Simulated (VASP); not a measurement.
# In2TeBr4 (P4/mmm) in VASP: single point with PBE

Aim: the single point of In2TeBr4 with PBE.

Everything below comes from runs of VASP 6.6.1. Logs are shortened: lines on timing, memory, paths and dates and some standing lists are left out, and cuts for length are marked.

## Step 1: The cell of the first run

The structure is tetragonal, space group P4/mmm (No. 123). The conventional cell has a = 7.821 Å, b = 7.821 Å, c = 4.426 Å, α = 90.00°, β = 90.00°, γ = 90.00°. In (site symmetry mmm) has 8 Br at 3.54 Å and 2 In at 4.43 Å and 4 Te at 4.49 Å within 4.7 Å. Te (site symmetry 4/mmm) has 4 Br at 2.77 Å within 3.7 Å. Within 3.7 Å of Br (site symmetry m2m) lie 1 Te at 2.77 Å and 4 In at 3.54 Å.

The cell was generated, and may not be a known phase.

## Step 2: Single point, PBE

Contents of INCAR:

```
SYSTEM = In2TeBr4
PREC = Accurate
ENCUT = 500
EDIFF = 1E-6
ISMEAR = 0
SIGMA = 0.15
LREAL = .FALSE.
LASPH = .TRUE.
NELM = 120
ALGO = Normal
ISIF = 2
LWAVE = .FALSE.
LCHARG = .TRUE.
GGA = PE
LELF = .TRUE.
LVHAR = .TRUE.
NBANDS = 39
GGA_COMPAT = .FALSE.
```

Contents of KPOINTS:

```
Automatic mesh
0
G
  2 2 3
  0 0 0
```

Contents of POSCAR:

```
In2TeBr4
1.0
    7.8210641864      0.0000000000      0.0000000000
    0.0000000000      7.8210641864      0.0000000000
    0.0000000000      0.0000000000      4.4255324180
In Te Br
2 1 4
Direct
    0.0000000000      0.5000000000      0.5000000000
    0.5000000000      0.0000000000      0.5000000000
    0.0000000000      0.0000000000      0.0000000000
    0.2507026279      0.2507026279      0.0000000000
    0.7492973721      0.2507026279      0.0000000000
    0.7492973721      0.7492973721      0.0000000000
    0.2507026279      0.7492973721      0.0000000000
```

Potentials or basis: VASP PAW PBE potentials, release 64 (In_d, Te, Br).

Launch:

```bash
cat potpaw_PBE.64/In_d/POTCAR potpaw_PBE.64/Te/POTCAR potpaw_PBE.64/Br/POTCAR > POTCAR
mpirun -np 1 vasp_std > vasp.out
```

OUTCAR:

```text
SYSTEM = In2TeBr4
   PREC = Accurate
   ENCUT = 500
   EDIFF = 1E-6
   ISMEAR = 0
   LREAL = .FALSE.
   LASPH = .TRUE.
   NELM = 120
   ISIF = 2
   GGA = PE

 ion  position               nearest neighbor table
   1  0.000  0.500  0.500-
   2  0.500  0.000  0.500-
   3  0.000  0.000  0.000-   4 2.77   5 2.77   6 2.77   7 2.77
   4  0.251  0.251  0.000-   3 2.77
   5  0.749  0.251  0.000-   3 2.77
   6  0.749  0.749  0.000-   3 2.77
   7  0.251  0.749  0.000-   3 2.77

  LATTYP: Found a simple tetragonal cell.
 ALAT       =     7.8210641864
 C/A-ratio  =     0.5658478581

  Lattice vectors:

 A1 = (   7.8210641864,   0.0000000000,   0.0000000000)
 A2 = (   0.0000000000,   7.8210641864,   0.0000000000)
 A3 = (   0.0000000000,   0.0000000000,   4.4255324180)

Analysis of symmetry for initial positions (statically):
=====================================================================
 Subroutine PRICEL returns:
 Original cell was already a primitive cell.

 Routine SETGRP: Setting up the symmetry group for a
 simple tetragonal supercell.

 Subroutine GETGRP returns: Found 16 space group operations
 (whereof 16 operations were pure point group operations)
 out of a pool of 16 trial point group operations.

The static configuration has the point symmetry D_4h.

Analysis of symmetry for dynamics (positions and initial velocities):
=====================================================================
 Subroutine PRICEL returns:
 Original cell was already a primitive cell.

 Routine SETGRP: Setting up the symmetry group for a
 simple tetragonal supercell.

 Subroutine GETGRP returns: Found 16 space group operations
 (whereof 16 operations were pure point group operations)
 out of a pool of 16 trial point group operations.

The dynamic configuration has the point symmetry D_4h.

 Subroutine INISYM returns: Found 16 space group operations
 (whereof 16 operations are pure point group operations),
 and found     1 'primitive' translations

----------------------------------------------------------------------------------------

                                     Primitive cell

  volume of cell :     270.7056

  direct lattice vectors                    reciprocal lattice vectors
     7.821064186  0.000000000  0.000000000     0.127859838  0.000000000  0.000000000
     0.000000000  7.821064186  0.000000000     0.000000000  0.127859838  0.000000000
     0.000000000  0.000000000  4.425532418     0.000000000  0.000000000  0.225961513

  length of vectors
     7.821064186  7.821064186  4.425532418     0.127859838  0.127859838  0.225961513

  position of ions in fractional coordinates (direct lattice)
     0.000000000  0.500000000  0.500000000
     0.500000000  0.000000000  0.500000000
     0.000000000  0.000000000  0.000000000
     0.250702628  0.250702628  0.000000000
     0.749297372  0.250702628  0.000000000
     0.749297372  0.749297372  0.000000000
     0.250702628  0.749297372  0.000000000

  ion indices of the primitive-cell ions
   primitive index   ion index
                 1           1
                 2           2
                 3           3
                 4           4
                 5           5
                 6           6
                 7           7

----------------------------------------------------------------------------------------

 KPOINTS: Automatic mesh

Automatic generation of k-mesh.
 Grid dimensions read from file:
 generate k-points for:    2    2    3

 Generating k-lattice:

  Cartesian coordinates                     Fractional coordinates (reciprocal lattice)
     0.063929919  0.000000000  0.000000000     0.500000000  0.000000000  0.000000000
     0.000000000  0.063929919  0.000000000     0.000000000  0.500000000  0.000000000
     0.000000000  0.000000000  0.075320504     0.000000000  0.000000000  0.333333333

  Length of vectors
     0.063929919  0.063929919  0.075320504

  Shift w.r.t. Gamma in fractional coordinates (k-lattice)
     0.000000000  0.000000000  0.000000000

 Subroutine IBZKPT returns following result:
 ===========================================

 Found      6 irreducible k-points:

 Following reciprocal coordinates:
            Coordinates               Weight
  0.000000  0.000000  0.000000      1.000000
  0.500000  0.000000  0.000000      2.000000
  0.500000  0.500000  0.000000      1.000000
  0.000000  0.000000  0.333333      2.000000
  0.500000  0.000000  0.333333      4.000000
  0.500000  0.500000  0.333333      2.000000
   k-points           NKPTS =      6   k-points in BZ     NKDIM =      6   number of bands    NBANDS=     39
   number of dos      NEDOS =    301   number of ions     NIONS =      7
   total plane-waves  NPLWV = 115200
   dimension x,y,z NGX =    60 NGY =   60 NGZ =   32
   dimension x,y,z NGXF=   120 NGYF=  120 NGZF=   64
   ions per type =               2   1   4
   NGX,Y,Z   is equivalent  to a cutoff of  12.75, 12.75, 12.02 a.u.
   NGXF,Y,Z  is equivalent  to a cutoff of  25.51, 25.51, 24.04 a.u.
 SYSTEM =  In2TeBr4
   PREC   = accura    normal or accurate (medium, high low for compatibility)
   ISTART =      0    job   : 0-new  1-cont  2-samecut
   ICHARG =      2    charge: 1-file 2-atom 10-const
   ISPIN  =      1    spin polarized calculation?
   LNONCOLLINEAR =      F non collinear calculations
   LSORBIT =      F    spin-orbit coupling
   LASPH  =      T    aspherical Exc in radial PAW
   ENCUT  =  500.0 eV  36.75 Ry    6.06 a.u.  14.26 14.26  8.07*2*pi/ulx,y,z
   NELM   =    120;   NELMIN=  2; NELMDL= -5     # of ELM steps
   EDIFF  = 0.1E-05   stopping-criterion for ELM
   LREAL  =      F    real-space projection
   EDIFFG = 0.1E-04   stopping-criterion for IOM
   NSW    =      0    number of steps for IOM
   IBRION =     -1    ionic relax: 0-MD 1-quasi-New 2-CG
   NFREE  =      0    steps in history (QN), initial steepest desc. (CG)
   ISIF   =      2    stress and relaxation
   ISYM   =      2    0-nonsym 1-usesym 2-fastsym
   POTIM  = 0.5000    time-step for ionic-motion
   TEBEG  =    0.0;   TEEND  =   0.0 temperature during run
   PSTRESS=    0.0 pullay stress
   NELECT =      60.0000    total number of electrons
   NUPDOWN=      -1.0000    fix difference up-down
   EMIN   =  10.00;   EMAX   =-10.00  energy-range for DOS
   EFERMI =   0.00;   METHOD = LEGACY
   ISMEAR =     0;   SIGMA  =   0.15  broadening in eV -4-tet -1-fermi 0-gaus
   EFERMI_NEDOS =   21; number of points for ismear=-14 and -15
   IALGO  =     38    algorithm
   IMIX   =      4    mixing-type and parameters
     AMIX     =   0.40;   BMIX     =  1.00
     AMIX_MAG =   1.60;   BMIX_MAG =  1.00
  volume/ion in A,a.u.               =      38.67       260.97
  Fermi-wavevector in a.u.,A,eV,Ry     =   0.990740  1.872226 13.355001  0.981565
  Thomas-Fermi vector in A             =   2.122431
   LORBIT       =      0    0 simple, 1 ext, 2 COOP (PROOUT), +10 PAW based schemes
   GGA     = PE    functional components
   LHFCALC =     F    Hartree Fock is set to
   AEXX    =    0.0000 exact exchange contribution
   IVDW    =     0    specifies the selected vdW correction
   LEPSILON=     F    determine dielectric tensor
   LRPA    =     F    only Hartree local field effects (RPA)
 non-spin polarized calculation
 Gauss-broadening in eV      SIGMA  =   0.15
  energy-cutoff  :      500.00
  volume of cell :      270.71
 maximum number of plane-waves:      6905
 NGX is ok and might be reduce to    60
   NGX = 29   NGY = 29   NGZ = 17

 number of electron      59.9999999 magnetization

 Free energy of the ion-electron system (eV)
  ---------------------------------------------------
  ext. energy  EPLUGINS =         0.00000000
  ---------------------------------------------------
  free energy    TOTEN  =       -18.22021669 eV

  energy without entropy =      -18.22021273  energy(sigma->0) =      -18.22021471

 E-fermi :   2.3999     XC(G=0):  -7.6576

 val. band max:        1.9674389133   @ k =   0.5000   0.5000   0.0000
 cond. band min:       2.8465579771   @ k =   0.5000   0.0000   0.0000
 fundamental gap:      0.8791190638
 Fermi energy:         2.3999239652

 k-point     1 :       0.0000    0.0000    0.0000
  band No.  band energies     occupation
      1     -13.4329      2.00000
      2     -13.0127      2.00000
      3     -13.0127      2.00000
      4     -12.8504      2.00000
      5     -12.4398      2.00000
      6     -12.4397      2.00000
[... 31 lines left out ...]
     38       6.3615      0.00000
     39       6.7153      0.00000

 k-point     2 :       0.5000    0.0000    0.0000
  band No.  band energies     occupation
      1     -13.3674      2.00000
      2     -13.0949      2.00000
      3     -12.9700      2.00000
      4     -12.8870      2.00000
      5     -12.4397      2.00000
      6     -12.4392      2.00000
[... 31 lines left out ...]
     38       5.9118      0.00000
     39       7.0477      0.00000

 k-point     3 :       0.5000    0.5000    0.0000
  band No.  band energies     occupation
      1     -13.3031      2.00000
      2     -13.0472      2.00000
      3     -13.0472      2.00000
      4     -12.9321      2.00000
      5     -12.4401      2.00000
      6     -12.4401      2.00000
[... 31 lines left out ...]
     38       5.9706      0.00000
     39       7.8534      0.00000

 k-point     4 :       0.0000    0.0000    0.3333
  band No.  band energies     occupation
      1     -13.3788      2.00000
      2     -13.0178      2.00000
      3     -13.0178      2.00000
      4     -12.7745      2.00000
      5     -12.4320      2.00000
      6     -12.4309      2.00000
[... 31 lines left out ...]
     38       5.5975      0.00000
     39       7.5183      0.00000

 k-point     5 :       0.5000    0.0000    0.3333
  band No.  band energies     occupation
      1     -13.3312      2.00000
      2     -13.0684      2.00000
      3     -12.9441      2.00000
      4     -12.8612      2.00000
      5     -12.4315      2.00000
      6     -12.4314      2.00000
[... 31 lines left out ...]
     38       5.5622      0.00000
     39       7.3911      0.00000

 k-point     6 :       0.5000    0.5000    0.3333
  band No.  band energies     occupation
      1     -13.2871      2.00000
      2     -12.9905      2.00000
      3     -12.9905      2.00000
      4     -12.9432      2.00000
      5     -12.4317      2.00000
      6     -12.4314      2.00000
[... 31 lines left out ...]
     38       5.3366      0.00000
     39       7.8088      0.00000

------------------------ aborting loop because EDIFF is reached ----------------------------------------

  FORCE on cell =-STRESS in cart. coord.  units (eV):
  Direction    XX          YY          ZZ          XY          YZ          ZX
  --------------------------------------------------------------------------------------
  -------------------------------------------------------------------------------------
  Total        0.1896567      0.1896567     -0.0761566      0.0000000      0.0000000      0.0000000
  in kB        1.1224878      1.1224878     -0.4507347      0.0000000      0.0000000      0.0000000
  external PRESSURE =       0.5980803 kB  Pullay stress =       0.0000000 kB

 VOLUME and BASIS-vectors are now :
 -----------------------------------------------------------------------------
  energy-cutoff  :      500.00
  volume of cell :      270.71
      direct lattice vectors                 reciprocal lattice vectors
     7.821064186  0.000000000  0.000000000     0.127859838  0.000000000  0.000000000
     0.000000000  7.821064186  0.000000000     0.000000000  0.127859838  0.000000000
     0.000000000  0.000000000  4.425532418     0.000000000  0.000000000  0.225961513

 POSITION                                       TOTAL-FORCE (eV/Angst)
 -----------------------------------------------------------------------------------
      0.00000      3.91053      2.21277         0.000000     -0.000000     -0.000000
      3.91053      0.00000      2.21277         0.000000     -0.000000     -0.000000
      0.00000      0.00000      0.00000         0.000000     -0.000000     -0.000000
      1.96076      1.96076      0.00000         0.032725      0.032725      0.000000
      5.86030      1.96076      0.00000        -0.032725      0.032725     -0.000000
      5.86030      5.86030      0.00000        -0.032725     -0.032725     -0.000000
      1.96076      5.86030      0.00000         0.032725     -0.032725      0.000000
 -----------------------------------------------------------------------------------
    total drift:                                0.000000      0.000000     -0.000000

  FREE ENERGIE OF THE ION-ELECTRON SYSTEM (eV)
  ---------------------------------------------------
  free  energy   TOTEN  =       -18.2202166856 eV

  energy  without entropy=      -18.2202127328  energy(sigma->0) =      -18.22021471
```

Wall time 44 s (1 thread of Intel Xeon 8481C, shared host); peak memory 0.35 GiB.

What came out:

```
Free energy            : -18.2202 eV
Pressure               : 0.1 GPa
Largest force          : 0.046 eV/Å
Band gap on the k mesh : 0.88 eV (least direct gap 0.95 eV)
```

Forces on the atoms (eV/Å):
```
In   0.000  0.000  0.000
In   0.000  0.000  0.000
Te   0.000  0.000  0.000
Br   0.033  0.033  0.000
Br  -0.033  0.033  0.000
Br  -0.033 -0.033  0.000
Br   0.033 -0.033  0.000
```

Levels at points of the mesh, in eV from the valence-band top:
```
           k point  band 26  band 27  band 28  band 29  band 30  band 31  band 32  band 33  band 34  band 35
(0.00, 0.00, 0.00)    -2.47    -2.24    -2.05    -1.16    -0.12     1.11     1.11     2.26     2.26     3.29
(0.50, 0.00, 0.00)    -2.34    -2.30    -1.93    -1.89    -0.07     0.88     1.94     2.63     2.75     2.86
(0.50, 0.50, 0.00)    -2.44    -1.74    -1.54    -1.54     0.00     1.68     1.71     1.71     2.01     3.83
```

Caveat: the k points lie up to 0.47 Å⁻¹ apart; spin-orbit coupling is left out, which moves the levels of the heavy elements. A k mesh can miss the band edges.
